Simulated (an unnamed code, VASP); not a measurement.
# SiO2 in VASP and in the unnamed code

```
Si O
1.0
     4.37062   -2.57447    0.00112
     4.37062    2.57447    0.00112
    -2.87316    0.00000    8.35787
Si O
4 8
Cartesian
  2.1980 -1.4098 3.1424
  0.7615 1.4098 7.3214
  3.6469 1.1900 2.0963
  2.2103 -1.1900 6.2753
  3.0649 -0.3091 2.3208
  5.4419 0.3077 6.7064
  4.0506 1.3593 0.5323
  2.6140 -1.3593 4.7113
  4.9726 1.4482 3.0049
  3.5360 -1.4482 7.1838
  6.8785 -0.3077 2.5274
  1.6283 0.3091 6.4997
```

Change from the starting cell: the structure that the rattled cell fell into.

Alike in both runs: functional PBE; k mesh 6 × 6 × 4; occupations gaussian, width 0.02 eV; no spin polarisation.

The unnamed code relaxed the structure, and its values are those at the end. VASP's run is a single point on that final structure, the one shown.

|  | VASP | unnamed code |
| --- | --- | --- |
| version | VASP 6.6.1 | unnamed code |
| potentials or method | VASP PAW PBE potentials, release 64 (Si, O), cutoff 600 eV | scalar-relativistic, plane waves, PAW |
| valence electrons in the cell | 64 | 64 |

The unnamed code gave:

| Property | Result |
| --- | --- |
| gap on the k mesh at the Fermi level (eV) | 5.55 |
| least direct gap on the mesh (eV) | 5.60 |
| pressure (GPa) | 0.0 |
| rms of the force components (eV/Å) | 0.002 |

**Question.** Which values does VASP return?

**Answer.** gap on the k mesh at the Fermi level (eV): 5.55; least direct gap on the mesh (eV): 5.60; pressure (GPa): -0.2; rms of the force components (eV/Å): 0.004.

Cost of the runs:

- unnamed code: 141 s of wall time on 1 thread of an Arm Neoverse V2, started by `dft run input.yaml --threads 1 --pin off --max-ram 2048MiB --backend cpu --events-out ev --progress --plain --runs-dir out`.

Each run was timed once on a shared host, so it is rough. The unnamed code's time covers its whole relaxation, of 4 steps. The unnamed code was a development build.
